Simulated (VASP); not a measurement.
Write the native input for VASP 6.6.1 that does the following.

```yaml
Task: single point
Functional: PBEsol
Potentials_or_basis: VASP PAW PBE potentials, release 64 (Ac, S)
Cutoff: 500 eV
k_mesh: 4 × 4 × 4
Occupations: gaussian, width 0.05 eV
Spin: no spin polarisation
Dipole_correction: no
Further_INCAR_settings: ALGO = Normal; EDIFF = 1e-06; NBANDS = 18
```

The structure of AcS2 lies in POSCAR:

```
AcS2
1.0
    0.0000000000      3.7739452726      3.7739452726
    3.7739452726      0.0000000000      3.7739452726
    3.7739452726      3.7739452726      0.0000000000
Ac S
1 2
Direct
    0.0000000000      0.0000000000      0.0000000000
    0.2500000000      0.2500000000      0.2500000000
    0.7500000000      0.7500000000      0.7500000000
```

One way to write it, as run:

INCAR

```
ALGO     = Normal         # electronic algorithm
EDIFF    = 1E-6           # SCF threshold, eV
ENCUT    = 500            # plane-wave cutoff, eV
GGA      = PS             # functional
GGA_COMPAT= False        
ISIF     = 2              # what is computed and relaxed
ISMEAR   = 0              # smearing method
LASPH    = True           # aspherical terms in the spheres
LCHARG   = False          # write CHGCAR
LMAXMIX  = 6              # l up to which the mixer works
LREAL    = False          # projectors in reciprocal space
LWAVE    = False          # write WAVECAR
NBANDS   = 18             # bands
NELM     = 200            # most SCF steps
PREC     = Accurate       # precision mode
SIGMA    = 0.05           # smearing width, eV
```

KPOINTS

```
k-points
0
Gamma
  4 4 4
```

Potentials or basis: VASP PAW PBE potentials, release 64 (Ac, S).

Launch:

```bash
$ cat potpaw_PBE.64/Ac/POTCAR potpaw_PBE.64/S/POTCAR > POTCAR
$ mpirun -np 1 vasp_std > vasp.out
```

It gave:

| Item | Value |
| --- | --- |
| Pressure | -9.3 GPa |
| Band gap on the k mesh | zero (an odd number of electrons rules out a gap without spin polarisation) |

Caveat: the k points lie up to 0.36 Å⁻¹ apart, too coarse for converged energies and pressures of a metal; the PAW data sets were made with another functional, which shifts forces and pressure a little; spin-orbit coupling is left out, which moves the levels of the heavy elements; an odd number of electrons without spin polarisation forces a metal; a magnetic or distorted state may lie lower.

It took 43 s on 1 thread of Intel Xeon 8259CL (shared host), peak memory 0.24 GiB.
